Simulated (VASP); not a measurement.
Write the native input for VASP 6.6.1 that does the following.

```
Task                   : single point
Functional             : LDA
Potentials or basis    : VASP PAW LDA potentials, release 64 (Mg, S)
Cutoff                 : 600 eV
k mesh                 : 6 × 4 × 6
Occupations            : gaussian, width 0.02 eV
Spin                   : no spin polarisation
Dipole correction      : no
Further INCAR settings : ALGO = Normal; EDIFF = 1e-06; NBANDS = 16
```

The structure of MgS lies in POSCAR:

```
MgS
1.0
    3.9554810903      0.0000000000      0.0000000000
    0.0000000000      5.5938950227      0.0000000000
    0.0000000000      0.0000000000      3.9554810903
Mg S
2 2
Direct
    0.0000000000      0.0000000000      0.0000000000
    0.5000000000      0.5000000000      0.5000000000
    0.5000000000      0.2500000000      0.0000000000
    0.0000000000      0.7500000000      0.5000000000
```

These files were run (other wordings do the same):

INCAR

```
SYSTEM = MgS
PREC = Accurate
ENCUT = 600
EDIFF = 1E-6
ISMEAR = 0
SIGMA = 0.02
LREAL = .False.
LASPH = .True.
NELM = 120
ALGO = Normal
ISIF = 2
LWAVE = .False.
LCHARG = .True.
GGA = CA
LELF = .True.
LVHAR = .True.
NBANDS = 16
GGA_COMPAT = .False.
```

KPOINTS

```
regular mesh
0
Gamma
  6 4 6
  0 0 0
```

Potentials or basis: VASP PAW LDA potentials, release 64 (Mg, S).

Launch:

```bash
$ cat potpaw_LDA.64/Mg/POTCAR potpaw_LDA.64/S/POTCAR > POTCAR
$ mpirun -np 1 vasp_std > vasp.out
```

Results of the run:

The pressure is -0.3 GPa and the band gap on the k mesh is 3.38 eV.

Wall time 19 s on 1 thread of Intel(R) Xeon(R) Processor (Emerald Rapids) (shared host), peak memory 0.2 GiB.
